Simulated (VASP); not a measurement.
A run of VASP 6.6.1 is set up as follows.

File INCAR:

```
SYSTEM = Si31C32
PREC = Accurate ; ENCUT = 520
EDIFF = 1E-6 ; ISMEAR = -1
SIGMA = 0.05 ; LREAL = Auto
LASPH = .True. ; NELM = 200
ALGO = Normal ; ISIF = 2
LWAVE = .False. ; LCHARG = .True.
ISPIN = 2 ; MAGMOM = 0 0 0 0 0 0 0 0 0 0 0 0 0 0 0 0 0 0 0 0 0 0 0 0 0 0 0 0 0 0 0 0 0 0 0 0 0 0 0.5 0 0.5 0 0 0 0 0 0 0 0 0.5 0 0 0 0 0 0 0 0 0 0.5 0 0 0
LORBIT = 11 ; GGA = PS
LELF = .True. ; LVHAR = .True.
ISYM = -1 ; NBANDS = 167
GGA_COMPAT = .False.
```

Contents of KPOINTS:

```
explicit points
1
Reciprocal
  0.25000000   0.25000000   0.25000000 1
```

POSCAR

```
Si31C32
1.0
    8.7137060000      0.0000000000      0.0000000000
    0.0000000000      8.7137060000      0.0000000000
    0.0000000000      0.0000000000      8.7137060000
Si C
31 32
Direct
    0.0001370000      0.9997800000      0.0002420000
    0.9998570000      0.9994810000      0.5004780000
    0.9997790000      0.5009050000      0.0001810000
    0.9998930000      0.4997140000      0.5002440000
    0.5012920000      0.9994110000      0.0001990000
    0.5000720000      0.9994810000      0.5002260000
    0.5001300000      0.4997490000      0.0006480000
    0.2504460000      0.2500630000      0.0002700000
    0.2498040000      0.2494240000      0.4976040000
    0.2497440000      0.7495900000      0.0006680000
    0.2500350000      0.7497780000      0.5016270000
    0.7499670000      0.2493540000      0.0006610000
    0.7501320000      0.2496610000      0.5016140000
    0.7500260000      0.7496740000      0.9998970000
    0.7501780000      0.7498080000      0.4991530000
    0.2498260000      0.9992410000      0.2502990000
    0.2499380000      0.9999510000      0.7498270000
    0.2499000000      0.4987620000      0.2502870000
    0.2508650000      0.5035470000      0.7493800000
    0.7500230000      0.9999090000      0.2500870000
    0.7503750000      0.9989050000      0.7503780000
    0.7488330000      0.5017020000      0.2518670000
    0.7502970000      0.4984740000      0.7503130000
    0.9996400000      0.2494600000      0.2502710000
    0.0003370000      0.2495680000      0.7498440000
    0.0002750000      0.7496670000      0.2500840000
    0.9992660000      0.7500340000      0.7503800000
    0.4991180000      0.2495150000      0.2502790000
    0.5039100000      0.2504980000      0.7493820000
    0.5020810000      0.7484700000      0.2518450000
    0.4988230000      0.7499250000      0.7502830000
    0.1253380000      0.1249500000      0.1252500000
    0.1249180000      0.1245460000      0.6253730000
    0.1243910000      0.6248880000      0.1246660000
    0.1244380000      0.6256660000      0.6257380000
    0.6252580000      0.1240390000      0.1246500000
    0.6260200000      0.1240650000      0.6257200000
    0.6255650000      0.6251920000      0.1253860000
    0.6378120000      0.6374350000      0.6385320000
    0.3751710000      0.3748050000      0.1252140000
    0.3639680000      0.3635880000      0.6362220000
    0.3749970000      0.8751840000      0.1250990000
    0.3749910000      0.8754470000      0.6257060000
    0.8755510000      0.3745970000      0.1250890000
    0.8758210000      0.3746110000      0.6257070000
    0.8752570000      0.8749010000      0.1252490000
    0.8758590000      0.8754850000      0.6254710000
    0.3750660000      0.1240610000      0.3749860000
    0.3749350000      0.1246650000      0.8756200000
    0.3629000000      0.6355160000      0.3650410000
    0.3753180000      0.6255300000      0.8762060000
    0.8760500000      0.1239050000      0.3753060000
    0.8754050000      0.1248010000      0.8754110000
    0.8757800000      0.6253250000      0.3754110000
    0.8756480000      0.6250460000      0.8759560000
    0.1244460000      0.3746980000      0.3749690000
    0.1250660000      0.3745720000      0.8755940000
    0.1242910000      0.8756880000      0.3753040000
    0.1251950000      0.8750420000      0.8754180000
    0.6358970000      0.3625260000      0.3650020000
    0.6258740000      0.3749380000      0.8762210000
    0.6257230000      0.8753830000      0.3754060000
    0.6253970000      0.8752670000      0.8759210000
```

Potentials or basis: VASP PAW PBE potentials, release 64 (Si, C).

The run is started by

```bash
$ cat potpaw_PBE.64/Si/POTCAR potpaw_PBE.64/C/POTCAR > POTCAR
$ mpirun -np 1 vasp_std > vasp.out
```

What does it give for the net moment?

1.99 μB per cell.

What does it give for the largest force?

0.073 eV/Å.

Forces in eV/Å, atoms in the order of the input:
```
Si   0.004  0.000 -0.007
Si   0.004  0.007  0.061
Si   0.001 -0.017 -0.016
Si   0.009 -0.013  0.006
Si  -0.018  0.000 -0.021
Si  -0.009  0.016  0.008
Si  -0.012 -0.007 -0.015
Si  -0.003 -0.001 -0.026
Si   0.029  0.030  0.060
Si   0.002  0.006 -0.004
Si   0.018 -0.015  0.065
Si   0.004  0.005 -0.004
Si  -0.011  0.019  0.066
Si   0.009  0.007 -0.010
Si  -0.006 -0.012  0.027
Si   0.016  0.011 -0.015
Si   0.000  0.020  0.011
Si  -0.004 -0.026  0.000
Si   0.034 -0.062 -0.018
Si  -0.005  0.001 -0.013
Si   0.008 -0.007  0.005
Si   0.007 -0.009  0.004
Si   0.001 -0.006 -0.004
Si   0.008  0.012 -0.009
Si   0.015 -0.001  0.006
Si  -0.002 -0.007 -0.012
Si  -0.004  0.005  0.009
Si  -0.025 -0.002  0.000
Si  -0.063  0.030 -0.017
Si  -0.012  0.002  0.009
Si  -0.001 -0.001  0.000
C    0.001  0.000  0.015
C   -0.017 -0.019 -0.013
C    0.008  0.010  0.013
C   -0.010  0.016 -0.005
C    0.012  0.005  0.018
C    0.015 -0.012 -0.005
C    0.001  0.002 -0.001
C    0.005  0.008 -0.028
C   -0.002 -0.004  0.003
C    0.000  0.008 -0.016
C   -0.015  0.000  0.005
C   -0.008  0.000 -0.002
C    0.002 -0.013  0.005
C    0.001 -0.005 -0.002
C    0.000 -0.003  0.007
C   -0.002  0.000 -0.006
C   -0.005 -0.009 -0.018
C    0.010 -0.011  0.012
C    0.050 -0.002 -0.026
C   -0.015  0.011  0.011
C   -0.010  0.009 -0.042
C   -0.004  0.006 -0.002
C    0.001  0.007 -0.011
C   -0.007 -0.002 -0.003
C   -0.011 -0.007 -0.014
C   -0.012  0.006  0.016
C    0.006 -0.014 -0.039
C    0.001 -0.006 -0.002
C   -0.005  0.045 -0.020
C    0.016 -0.013  0.010
C    0.000  0.004 -0.011
C   -0.003 -0.002  0.005
```

Caveat: the PAW data sets were made with another functional, which shifts forces and pressure a little.

Cost: the PBEsol single point behind this (63 atoms in its input) took 8.2 min on one MPI rank of Intel Xeon Platinum 8488C (Sapphire Rapids). The host was shared with other jobs.
